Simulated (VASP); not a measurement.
Write the native input for VASP 6.6.1 that does the following.

```
Task                   : single point
Functional             : PBE
Potentials or basis    : VASP PAW PBE potentials, release 64 (Ge_d, As)
Cutoff                 : 500 eV
k mesh                 : 6 × 6 × 4
Occupations            : gaussian, width 0.1 eV
Spin                   : no spin polarisation
Dipole correction      : no
Further INCAR settings : ALGO = Normal; EDIFF = 1e-06; NBANDS = 24
```

The structure of Ge2As lies in POSCAR:

```
Ge2As
1.0
    3.8423923682      0.0000000000      0.0000000000
   -1.9211961841      3.3276094021      0.0000000000
    0.0000000000      0.0000000000      4.7466666846
Ge As
2 1
Direct
    0.6666666667      0.3333333333      0.6765062330
    0.3333333333      0.6666666667      0.3234937670
    0.0000000000      0.0000000000      0.0000000000
```

These files were run (other wordings do the same):

INCAR

```
ALGO = Normal
EDIFF = 1E-6
ENCUT = 500
GGA = PE
GGA_COMPAT = False
ISIF = 2
ISMEAR = 0
LASPH = True
LCHARG = False
LREAL = False
LWAVE = False
NBANDS = 24
NELM = 120
PREC = Accurate
SIGMA = 0.1
```

KPOINTS

```
k-points
0
Gamma
  6 6 4
```

Potentials or basis: VASP PAW PBE potentials, release 64 (Ge_d, As).

Run with:

```bash
$ cat potpaw_PBE.64/Ge_d/POTCAR potpaw_PBE.64/As/POTCAR > POTCAR
$ mpirun -np 1 vasp_std > vasp.out
```

Results of the run:

```
Pressure               : 0.0 GPa
Largest force          : 0.018 eV/Å
Band gap on the k mesh : zero (an odd number of electrons rules out a gap without spin polarisation)
```

Caveat: an odd number of electrons without spin polarisation forces a metal; a magnetic or distorted state may lie lower.

It took 13 s on 1 thread of Intel Xeon 8481C, with other jobs on the host, peak memory 0.18 GiB.
